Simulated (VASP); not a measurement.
A run of VASP 6.6.1 is set up as follows.

File INCAR:

```
SYSTEM = Si9O17
ALGO     = Normal         ! electronic algorithm
EDIFF    = 1E-7           ! SCF threshold, eV
EDIFFG   = -0.025         ! ionic threshold
ENCUT    = 520            ! plane-wave cutoff, eV
GGA      = PE             ! functional
IBRION   = 2              ! ionic algorithm
ISIF     = 2              ! what is computed and relaxed
ISMEAR   = 0              ! smearing method
KPAR     = 2            
LASPH    = .TRUE.         ! aspherical terms in the spheres
LCHARG   = .FALSE.        ! write CHGCAR
LREAL    = Auto         
LWAVE    = .FALSE.        ! write WAVECAR
NELM     = 60             ! most SCF steps
NSW      = 65             ! ionic steps
PREC     = Accurate       ! precision mode
SIGMA    = 0.01           ! smearing width, eV
```

The input KPOINTS:

```
Automatic mesh
0
Gamma
  2 2 2
  0.5 0.5 0.5
```

Contents of POSCAR:

```
Si9O17
1.0
    5.0184321386      0.0000000000     -5.5095000335
   -2.5092160693     -4.3460897192     -5.5095000335
   -2.5092160693      4.3460897192     -5.5095000335
Si O
9 17
Direct
    0.0634152490      0.0634152490      0.5398361687
    0.7300819156      0.7300819156      0.2065028354
    0.3957647201      0.4028850098      0.8850024397
    0.5078596934      0.9842806132      0.5078596934
    0.1745263601      0.6509472798      0.1745263601
    0.8411930268      0.3176139465      0.8411930268
    0.4352939391      0.9596971584      0.9463312302
    0.0953917243      0.6189708045      0.6189708045
    0.7620583909      0.2856374712      0.2856374712
    0.0112638801      0.8528935833      0.5968585748
    0.6779305468      0.5195602499      0.2635252415
    0.4857474637      0.9001527690      0.7417824722
    0.1524141304      0.5668194357      0.4084491388
    0.8190807971      0.2334861023      0.0751158055
    0.6306713611      0.3746363526      0.7890416579
    0.2973380277      0.0413030193      0.4557083246
    0.9640046944      0.7079696860      0.1223749912
    0.5928087435      0.1784034382      0.4344384467
    0.2594754102      0.8450701049      0.1011051133
    0.9261420768      0.5117367716      0.7677717800
    0.9899940022      0.1483642991      0.7339589938
    0.6566606689      0.8150309657      0.4006256605
    0.3233273356      0.4816976324      0.0672923271
    0.9561812160      0.2122162245      0.3705865213
    0.6228478827      0.8788828911      0.0372531880
    0.2895145494      0.5455495578      0.7039198546
```

Potentials or basis: VASP PAW PBE potentials, release 64 (Si, O).

The run is started by

```sh
$ cat potpaw_PBE.64/Si/POTCAR potpaw_PBE.64/O/POTCAR > POTCAR
$ mpirun -np 4 vasp_std > vasp.out
```

(1) Predict the band gap on the k mesh.

(2) What does it give for the energy gained by relaxing?

Answers

(1) 5.76 eV.

(2) 49.3 meV/atom.

Caveat: the cell differs from its parent crystal (atoms taken out).

Run time: the PBE relaxation behind this (26 atoms in its input) took 63 min of wall time on 4 MPI ranks of Intel Xeon Platinum 8259CL (Skylake/Cascade Lake). The host was shared with other jobs.
